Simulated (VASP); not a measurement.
# NaCl (P6_3/mmc) in VASP: further runs

NaCl is run at these levels: PBE; tasks: single point.

All numbers are computed with VASP 6.6.1; they aren't measurements. Logs are shortened: lines on timing, memory, paths and dates and some standing lists are left out, and cuts for length are marked.

## 1. The cell of the first run

It takes space group P6_3/mmc (No. 194, hexagonal). The conventional cell has a = 3.875 Å, b = 3.875 Å, c = 6.699 Å, α = 90.00°, β = 90.00°, γ = 120.00°. Within 3.7 Å of Na (site symmetry -3m) lie 6 Cl at 2.79 Å and 2 Na at 3.35 Å. Cl (site symmetry -6m2) has 6 Na at 2.79 Å within 3.7 Å.

## 2. Single point, PBE (21.78 Å³/atom)

Contents of INCAR:

```
ALGO = Normal ; EDIFF = 1E-7
ENCUT = 520 ; GGA = PE
ISIF = 2 ; ISMEAR = 0
LASPH = T ; LCHARG = T
LELF = T ; LREAL = F
LVHAR = T ; LWAVE = F
NBANDS = 22 ; NELM = 60
PREC = Accurate ; SIGMA = 0.01
```

Contents of KPOINTS:

```
k-points
0
Gamma
  6 6 4
```

Contents of POSCAR:

```
NaCl
1.0
    3.8747130941      0.0000000000      0.0000000000
   -1.9373565471      3.3555999719      0.0000000000
    0.0000000000      0.0000000000      6.6992144221
Na Cl
2 2
Direct
    0.0000000000      0.0000000000      0.0000000000
    0.0000000000      0.0000000000      0.5000000000
    0.3333333333      0.6666666667      0.2500000000
    0.6666666667      0.3333333333      0.7500000000
```

Potentials or basis: VASP PAW PBE potentials, release 64 (Na_pv, Cl).

Launch:

```sh
$ cat potpaw_PBE.64/Na_pv/POTCAR potpaw_PBE.64/Cl/POTCAR > POTCAR
$ mpirun -np 1 vasp_std > vasp.out
```

OUTCAR:

```text
EDIFF = 1E-7
   ENCUT = 520
   GGA = PE
   ISIF = 2
   ISMEAR = 0
   LASPH = T
   LREAL = F
   NELM = 60
   PREC = Accurate

 ion  position               nearest neighbor table
   1  0.000  0.000  0.000-
   2  0.000  0.000  0.500-
   3  0.333  0.667  0.250-
   4  0.667  0.333  0.750-

  LATTYP: Found a hexagonal cell.
 ALAT       =     3.8747130941
 C/A-ratio  =     1.7289575407

  Lattice vectors:

 A1 = (   3.8747130941,   0.0000000000,   0.0000000000)
 A2 = (  -1.9373565471,   3.3555999719,   0.0000000000)
 A3 = (   0.0000000000,   0.0000000000,   6.6992144221)

Analysis of symmetry for initial positions (statically):
=====================================================================
 Subroutine PRICEL returns:
 Original cell was already a primitive cell.

 Routine SETGRP: Setting up the symmetry group for a
 hexagonal supercell.

 Subroutine GETGRP returns: Found 24 space group operations
 (whereof 12 operations were pure point group operations)
 out of a pool of 24 trial point group operations.

The static configuration has the point symmetry D_3d.
 The point group associated with its full space group is D_6h.

Analysis of symmetry for dynamics (positions and initial velocities):
=====================================================================
 Subroutine PRICEL returns:
 Original cell was already a primitive cell.

 Routine SETGRP: Setting up the symmetry group for a
 hexagonal supercell.

 Subroutine GETGRP returns: Found 24 space group operations
 (whereof 12 operations were pure point group operations)
 out of a pool of 24 trial point group operations.

The dynamic configuration has the point symmetry D_3d.
 The point group associated with its full space group is D_6h.

 Subroutine INISYM returns: Found 24 space group operations
 (whereof 12 operations are pure point group operations),
 and found     1 'primitive' translations

----------------------------------------------------------------------------------------

                                     Primitive cell

  volume of cell :      87.1031

  direct lattice vectors                    reciprocal lattice vectors
     3.874713094  0.000000000  0.000000000     0.258083625  0.149004650  0.000000000
    -1.937356547  3.355599972  0.000000000     0.000000000  0.298009300  0.000000000
     0.000000000  0.000000000  6.699214422     0.000000000  0.000000000  0.149271233

  length of vectors
     3.874713094  3.874713094  6.699214422     0.298009300  0.298009300  0.149271233

  position of ions in fractional coordinates (direct lattice)
     0.000000000  0.000000000  0.000000000
     0.000000000  0.000000000  0.500000000
     0.333333333  0.666666667  0.250000000
     0.666666667  0.333333333  0.750000000

  ion indices of the primitive-cell ions
   primitive index   ion index
                 1           1
                 2           2
                 3           3
                 4           4

----------------------------------------------------------------------------------------

 KPOINTS: k-points

Automatic generation of k-mesh.
 Grid dimensions read from file:
 generate k-points for:    6    6    4

 Generating k-lattice:

  Cartesian coordinates                     Fractional coordinates (reciprocal lattice)
     0.043013937  0.024834108  0.000000000     0.166666667  0.000000000  0.000000000
     0.000000000  0.049668217  0.000000000     0.000000000  0.166666667  0.000000000
     0.000000000  0.000000000  0.037317808     0.000000000  0.000000000  0.250000000

  Length of vectors
     0.049668217  0.049668217  0.037317808

  Shift w.r.t. Gamma in fractional coordinates (k-lattice)
     0.000000000  0.000000000  0.000000000

 Subroutine IBZKPT returns following result:
 ===========================================

 Found     21 irreducible k-points:

 Following reciprocal coordinates:
            Coordinates               Weight
  0.000000  0.000000  0.000000      1.000000
  0.166667 -0.000000  0.000000      6.000000
  0.333333 -0.000000  0.000000      6.000000
  0.500000  0.000000  0.000000      3.000000
  0.166667  0.166667  0.000000      6.000000
  0.333333  0.166667  0.000000     12.000000
[... 13 lines left out ...]
  0.333333  0.166667  0.500000     12.000000
  0.333333  0.333333  0.500000      2.000000
   k-points           NKPTS =     21   k-points in BZ     NKDIM =     21   number of bands    NBANDS=     22
   number of dos      NEDOS =    301   number of ions     NIONS =      4
   total plane-waves  NPLWV =  45000
   dimension x,y,z NGX =    30 NGY =   30 NGZ =   50
   dimension x,y,z NGXF=    60 NGYF=   60 NGZF=  100
   ions per type =               2   2
   NGX,Y,Z   is equivalent  to a cutoff of  12.87, 12.87, 12.41 a.u.
   NGXF,Y,Z  is equivalent  to a cutoff of  25.74, 25.74, 24.82 a.u.
 SYSTEM =  unknown system
   PREC   = accura    normal or accurate (medium, high low for compatibility)
   ISTART =      0    job   : 0-new  1-cont  2-samecut
   ICHARG =      2    charge: 1-file 2-atom 10-const
   ISPIN  =      1    spin polarized calculation?
   LNONCOLLINEAR =      F non collinear calculations
   LSORBIT =      F    spin-orbit coupling
   LASPH  =      T    aspherical Exc in radial PAW
   ENCUT  =  520.0 eV  38.22 Ry    6.18 a.u.   7.20  7.20 12.46*2*pi/ulx,y,z
   NELM   =     60;   NELMIN=  2; NELMDL= -5     # of ELM steps
   EDIFF  = 0.1E-06   stopping-criterion for ELM
   LREAL  =      F    real-space projection
   EDIFFG = 0.1E-05   stopping-criterion for IOM
   NSW    =      0    number of steps for IOM
   IBRION =     -1    ionic relax: 0-MD 1-quasi-New 2-CG
   NFREE  =      0    steps in history (QN), initial steepest desc. (CG)
   ISIF   =      2    stress and relaxation
   ISYM   =      2    0-nonsym 1-usesym 2-fastsym
   POTIM  = 0.5000    time-step for ionic-motion
   TEBEG  =    0.0;   TEEND  =   0.0 temperature during run
   PSTRESS=    0.0 pullay stress
   NELECT =      28.0000    total number of electrons
   NUPDOWN=      -1.0000    fix difference up-down
   EMIN   =  10.00;   EMAX   =-10.00  energy-range for DOS
   EFERMI =   0.00;   METHOD = LEGACY
   ISMEAR =     0;   SIGMA  =   0.01  broadening in eV -4-tet -1-fermi 0-gaus
   EFERMI_NEDOS =   21; number of points for ismear=-14 and -15
   IALGO  =     38    algorithm
   IMIX   =      4    mixing-type and parameters
     AMIX     =   0.40;   BMIX     =  1.00
     AMIX_MAG =   1.60;   BMIX_MAG =  1.00
  volume/ion in A,a.u.               =      21.78       146.95
  Fermi-wavevector in a.u.,A,eV,Ry     =   1.121458  2.119248 17.111609  1.257668
  Thomas-Fermi vector in A             =   2.258111
   LORBIT       =      0    0 simple, 1 ext, 2 COOP (PROOUT), +10 PAW based schemes
   GGA     = PE    functional components
   LHFCALC =     F    Hartree Fock is set to
   AEXX    =    0.0000 exact exchange contribution
   IVDW    =     0    specifies the selected vdW correction
   LEPSILON=     F    determine dielectric tensor
   LRPA    =     F    only Hartree local field effects (RPA)
 non-spin polarized calculation
 Gauss-broadening in eV      SIGMA  =   0.01
  energy-cutoff  :      520.00
  volume of cell :       87.10
 maximum number of plane-waves:      2367
 NGX is ok and might be reduce to    30

 number of electron      27.9999980 magnetization

 Free energy of the ion-electron system (eV)
  ---------------------------------------------------
  ext. energy  EPLUGINS =         0.00000000
  ---------------------------------------------------
  free energy    TOTEN  =       -13.42601655 eV

  energy without entropy =      -13.42601655  energy(sigma->0) =      -13.42601655

 E-fermi :  -0.4215     XC(G=0):  -8.2873

 val. band max:       -0.4764817189   @ k =   0.0000   0.0000   0.0000
 cond. band min:       4.6555704435   @ k =   0.0000   0.0000   0.0000
 fundamental gap:      5.1320521624
 Fermi energy:        -0.4214924597

 k-point     1 :       0.0000    0.0000    0.0000
  band No.  band energies     occupation
      1     -21.4512      2.00000
      2     -21.3931      2.00000
      3     -21.3931      2.00000
      4     -21.3861      2.00000
      5     -21.3861      2.00000
      6     -21.3809      2.00000
[... 14 lines left out ...]
     21      11.2580      0.00000
     22      11.2580      0.00000

 k-point     2 :       0.1667   -0.0000    0.0000
  band No.  band energies     occupation
      1     -21.4480      2.00000
      2     -21.4008      2.00000
      3     -21.3946      2.00000
      4     -21.3915      2.00000
      5     -21.3873      2.00000
      6     -21.3802      2.00000
[... 14 lines left out ...]
     21      11.2826      0.00000
     22      11.5005      0.00000

 k-point     3 :       0.3333   -0.0000    0.0000
  band No.  band energies     occupation
      1     -21.4417      2.00000
      2     -21.4159      2.00000
      3     -21.4023      2.00000
      4     -21.3975      2.00000
      5     -21.3898      2.00000
      6     -21.3786      2.00000
[... 14 lines left out ...]
     21      10.8709      0.00000
     22      12.7639      0.00000

 k-point     4 :       0.5000    0.0000    0.0000
  band No.  band energies     occupation
      1     -21.4389      2.00000
      2     -21.4231      2.00000
      3     -21.4076      2.00000
      4     -21.3989      2.00000
      5     -21.3910      2.00000
      6     -21.3778      2.00000
[... 14 lines left out ...]
     21      10.6373      0.00000
     22      14.2025      0.00000

 k-point     5 :       0.1667    0.1667    0.0000
  band No.  band energies     occupation
      1     -21.4432      2.00000
      2     -21.4108      2.00000
      3     -21.3986      2.00000
      4     -21.3982      2.00000
      5     -21.3902      2.00000
      6     -21.3790      2.00000
[... 14 lines left out ...]
     21      10.8746      0.00000
     22      11.8254      0.00000

 k-point     6 :       0.3333    0.1667    0.0000
  band No.  band energies     occupation
      1     -21.4385      2.00000
      2     -21.4194      2.00000
      3     -21.4048      2.00000
      4     -21.4031      2.00000
      5     -21.3938      2.00000
      6     -21.3779      2.00000
[... 14 lines left out ...]
     21      10.4338      0.00000
     22      13.0961      0.00000

 k-point     7 :       0.3333    0.3333    0.0000
  band No.  band energies     occupation
      1     -21.4368      2.00000
      2     -21.4135      2.00000
      3     -21.4135      2.00000
      4     -21.4010      2.00000
      5     -21.4010      2.00000
      6     -21.3775      2.00000
[... 249 lines left out ...]
      6     -21.3936      2.00000
[... 14 lines left out ...]
     21      11.8714      0.00000
     22      11.8714      0.00000

 k-point    18 :       0.5000    0.0000    0.5000
  band No.  band energies     occupation
      1     -21.4161      2.00000
      2     -21.4161      2.00000
      3     -21.4078      2.00000
      4     -21.4078      2.00000
      5     -21.3950      2.00000
      6     -21.3950      2.00000
[... 14 lines left out ...]
     21      11.8478      0.00000
     22      11.8478      0.00000

 k-point    19 :       0.1667    0.1667    0.5000
  band No.  band energies     occupation
      1     -21.4122      2.00000
      2     -21.4122      2.00000
      3     -21.4038      2.00000
      4     -21.4038      2.00000
      5     -21.3942      2.00000
      6     -21.3942      2.00000
[... 14 lines left out ...]
     21      11.4550      0.00000
     22      11.4550      0.00000

 k-point    20 :       0.3333    0.1667    0.5000
  band No.  band energies     occupation
      1     -21.4128      2.00000
      2     -21.4128      2.00000
      3     -21.4077      2.00000
      4     -21.4077      2.00000
      5     -21.3983      2.00000
      6     -21.3983      2.00000
[... 14 lines left out ...]
     21      11.2400      0.00000
     22      11.2400      0.00000

 k-point    21 :       0.3333    0.3333    0.5000
  band No.  band energies     occupation
      1     -21.4090      2.00000
      2     -21.4090      2.00000
      3     -21.4072      2.00000
      4     -21.4072      2.00000
      5     -21.4055      2.00000
      6     -21.4055      2.00000
[... 14 lines left out ...]
     21      11.0377      0.00000
     22      11.0377      0.00000

------------------------ aborting loop because EDIFF is reached ----------------------------------------

  FORCE on cell =-STRESS in cart. coord.  units (eV):
  Direction    XX          YY          ZZ          XY          YZ          ZX
  --------------------------------------------------------------------------------------
  -------------------------------------------------------------------------------------
  Total        0.8823320      0.8823320      0.9617395     -0.0000000     -0.0000000      0.0000000
  in kB       16.2296452     16.2296452     17.6902689     -0.0000000     -0.0000000      0.0000000
  external PRESSURE =      16.7165198 kB  Pullay stress =       0.0000000 kB

 VOLUME and BASIS-vectors are now :
 -----------------------------------------------------------------------------
  energy-cutoff  :      520.00
  volume of cell :       87.10
      direct lattice vectors                 reciprocal lattice vectors
     3.874713094  0.000000000  0.000000000     0.258083625  0.149004650  0.000000000
    -1.937356547  3.355599972  0.000000000     0.000000000  0.298009300  0.000000000
     0.000000000  0.000000000  6.699214422     0.000000000  0.000000000  0.149271233

 POSITION                                       TOTAL-FORCE (eV/Angst)
 -----------------------------------------------------------------------------------
      0.00000      0.00000      0.00000         0.000000      0.000000      0.000000
      0.00000      0.00000      3.34961         0.000000      0.000000      0.000000
     -0.00000      2.23707      1.67480         0.000000     -0.000000     -0.000000
      1.93736      1.11853      5.02441        -0.000000      0.000000      0.000000
 -----------------------------------------------------------------------------------
    total drift:                               -0.000000      0.000000     -0.000000

  FREE ENERGIE OF THE ION-ELECTRON SYSTEM (eV)
  ---------------------------------------------------
  free  energy   TOTEN  =       -13.4260165504 eV

  energy  without entropy=      -13.4260165504  energy(sigma->0) =      -13.42601655
```

Wall time 17 s (1 thread of Intel Xeon 6975P-C (Granite Rapids), shared host); peak memory 0.2 GiB.

Results:

| Quantity | Value |
| --- | --- |
| Free energy | -13.4260 eV |
| Pressure | 1.7 GPa |
| Band gap on the k mesh | 5.13 eV |

Levels at points of the mesh, in eV from the valence-band top:
| k point | band 10 | band 11 | band 12 | band 13 | band 14 | band 15 | band 16 | band 17 | band 18 | band 19 |
| --- | --- | --- | --- | --- | --- | --- | --- | --- | --- | --- |
| (0.00, 0.00, 0.00) | -0.23 | -0.22 | -0.22 | 0.00 | 0.00 | 5.13 | 7.40 | 10.23 | 10.39 | 11.51 |
| (0.50, 0.00, 0.00) | -1.56 | -1.13 | -0.67 | -0.59 | -0.33 | 7.73 | 7.98 | 8.27 | 10.04 | 10.22 |
| (0.00, 0.00, 0.50) | -1.31 | -0.11 | -0.11 | -0.11 | -0.11 | 6.61 | 6.61 | 9.80 | 9.80 | 11.34 |
| (0.50, 0.00, 0.50) | -1.93 | -0.67 | -0.67 | -0.46 | -0.46 | 7.54 | 7.54 | 8.97 | 8.97 | 11.04 |

A k mesh can miss the band edges.

## 3. Single point, PBE (22.47 Å³/atom)

This run uses another cell than the first one, of 22.47 Å³/atom.

Contents of INCAR:

```
ALGO = Normal
EDIFF = 1E-6
ENCUT = 520
GGA = PE
ISIF = 2
ISMEAR = 0
LASPH = True
LCHARG = False
LREAL = False
LWAVE = False
NBANDS = 22
NELM = 100
PREC = Accurate
SIGMA = 0.01
```

KPOINTS is that of step 2.

Contents of POSCAR:

```
NaCl
1.0
    3.9155025452      0.0000000000      0.0000000000
   -1.9577512726      3.3909246727      0.0000000000
    0.0000000000      0.0000000000      6.7697376512
Na Cl
2 2
Direct
    0.0000000000      0.0000000000      0.0000000000
    0.0000000000      0.0000000000      0.5000000000
    0.3333333333      0.6666666667      0.2500000000
    0.6666666667      0.3333333333      0.7500000000
```

Potentials or basis: VASP PAW PBE potentials, release 64 (Na_pv, Cl).

Launch:

```sh
$ cat potpaw_PBE.64/Na_pv/POTCAR potpaw_PBE.64/Cl/POTCAR > POTCAR
$ mpirun -np 1 vasp_std > vasp.out
```

It took 13 s on 1 thread of Intel Xeon 6975P-C (Granite Rapids), shared host; peak memory 0.2 GiB.

Results (log left out):

```yaml
Free_energy: -13.4478 eV
Pressure: 0.8 GPa
Band_gap_on_the_k_mesh: 5.01 eV
```

Stress tensor (GPa, compression positive):
```
0.73 0.00 0.00
0.00 0.73 0.00
0.00 0.00 0.82
```

Levels at points of the mesh, in eV from the valence-band top:
```
           k point  band 12  band 13  band 14  band 15  band 16  band 17
(0.00, 0.00, 0.00)    -0.21     0.00     0.00     5.01     7.33    10.14
(0.50, 0.00, 0.00)    -0.63    -0.56    -0.31     7.65     7.96     8.19
(0.00, 0.00, 0.50)    -0.11    -0.11    -0.11     6.47     6.47     9.72
(0.50, 0.00, 0.50)    -0.64    -0.44    -0.44     7.47     7.47     8.96
```

A k mesh can miss the band edges.
